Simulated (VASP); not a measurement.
Wanted: the native input for a VASP 6.6.1 run.

```
Task                   : single point
Functional             : r2SCAN
Potentials or basis    : VASP PAW PBE potentials, release 64 (Sn_d, O)
Cutoff                 : 520 eV
k mesh                 : 10 × 10 × 10
Occupations            : gaussian, width 0.05 eV
Spin                   : no spin polarisation
Dipole correction      : no
Further INCAR settings : ALGO = Normal; EDIFF = 1e-06; NBANDS = 35
```

The system is SnO2.

```
CELL_PARAMETERS angstrom
-1.93702 1.93702 5.43679
1.93702 -1.93702 5.43679
1.93702 1.93702 -5.43679
ATOMIC_POSITIONS crystal
Sn 0.75000 0.25000 0.50000
Sn 0.00000 0.00000 0.00000
O 0.79637 0.79637 0.00000
O 0.95363 0.45363 0.50000
O 0.20363 0.20363 0.00000
O 0.54637 0.04637 0.50000
```

This cell differs from its parent crystal: ratio of the length along z to the lengths across it x 1.1, volume and fractional coordinates fixed.

One way to write it, as run:

POSCAR

```
SnO2
1.0
   -1.9370163555      1.9370163555      5.4367933527
    1.9370163555     -1.9370163555      5.4367933527
    1.9370163555      1.9370163555     -5.4367933527
Sn O
2 4
Direct
    0.7500000000      0.2500000000      0.5000000000
    0.0000000000      0.0000000000      0.0000000000
    0.7963663280      0.7963663280      0.0000000000
    0.9536336720      0.4536336720      0.5000000000
    0.2036336720      0.2036336720      0.0000000000
    0.5463663280      0.0463663280      0.5000000000
```

INCAR.step1

```
SYSTEM = SnO2
  PREC = Accurate
  ENCUT = 520
  ISMEAR = 0
  SIGMA = 0.05
  LREAL = .False.
  LASPH = .True.
  NELM = 80
  NBANDS = 35
  GGA = PE
  ALGO = Normal
  EDIFF = 1E-4
  LWAVE = .True.
  LCHARG = .False.
```

INCAR.step2

```
SYSTEM = SnO2
  PREC = Accurate
  ENCUT = 520
  EDIFF = 1E-6
  ISMEAR = 0
  SIGMA = 0.05
  LREAL = .False.
  LASPH = .True.
  NELM = 80
  ALGO = Normal
  ISIF = 2
  LWAVE = .False.
  LCHARG = .False.
  METAGGA = R2SCAN
  LMIXTAU = .True.
  NBANDS = 35
  ISTART = 1
```

KPOINTS

```
Automatic mesh
0
Gamma
  10 10 10
  0 0 0
```

Potentials or basis: VASP PAW PBE potentials, release 64 (Sn_d, O).

Command:

```bash
$ cat potpaw_PBE.64/Sn_d/POTCAR potpaw_PBE.64/O/POTCAR > POTCAR
$ cp INCAR.step1 INCAR
$ mpirun -np 1 vasp_std > vasp.out
$ cp INCAR.step2 INCAR
$ mpirun -np 1 vasp_std > vasp.out
```

It gave:

* Pressure: 1.5 GPa
* Largest force: 0.864 eV/Å
* Band gap on the k mesh: 2.12 eV (least direct gap 2.52 eV)

Caveat: the stress differs along the axes, from -10 to 7 GPa; the PAW data sets were made with another functional, which shifts forces and pressure a little; spin-orbit coupling is left out, which moves the levels of the heavy elements.

Wall time 87 min on 1 thread of Oxide Virtual Turin-like Processor (shared host), peak memory 0.45 GiB.
